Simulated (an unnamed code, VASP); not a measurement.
**ZnSe in VASP and in the unnamed code**

```xyz
2
Lattice="0.0000 2.8287 2.8287 2.8287 0.0000 2.8287 2.8287 2.8287 0.0000" Properties=species:S:1:pos:R:3 pbc="T T T"
Zn    0.0000    0.0000    0.0000
Se    4.2431    4.2431    4.2431
```

Alike in both runs: functional PBE; dispersion D3(BJ); k mesh 8 × 8 × 8; occupations gaussian, width 0.02 eV; no spin polarisation.

The unnamed code relaxed the structure, and its values are those at the end. VASP's run is a single point on that final structure, the one shown.

|  | VASP | unnamed code |
| --- | --- | --- |
| version | VASP 6.6.1 | unnamed code |
| potentials or method | VASP PAW PBE potentials, release 64 (Zn, Se) | scalar-relativistic, plane waves, PAW |
| plane-wave cutoff (eV) | 500 | 420 |
| valence electrons in the cell | 18 | 28 |

VASP gave:

* gap on the k mesh at the Fermi level (eV): 1.31
* least direct gap on the mesh (eV): 1.31
* pressure (GPa): 0.2

Problem. Which values does the unnamed code return?

Solution. gap on the k mesh at the Fermi level (eV): 1.31; least direct gap on the mesh (eV): 1.31; pressure (GPa): -0.1.

VASP's potentials hold 18 valence electrons a cell and the unnamed code's 28, so a difference there can come from the potentials and not from the codes.

How long it took:

|  | VASP | unnamed code |
| --- | --- | --- |
| wall time | not given | 7.5 s |
| run on | 1 core | 1 thread |
| processor | Intel Xeon Platinum 8375C (Ice Lake) | Arm Neoverse V1 |
| launch command | `mpirun -np 1 vasp_std > vasp.out` | `dft run input.yaml --threads 1 --pin off --max-ram 2560MiB --backend cpu --events-out ev --progress --plain --runs-dir out` |

Each run was timed once on a host shared with other jobs, which can slow it. The unnamed code's time covers its whole relaxation, of 3 steps. The unnamed code was a development build. These times show the scale of the cost.
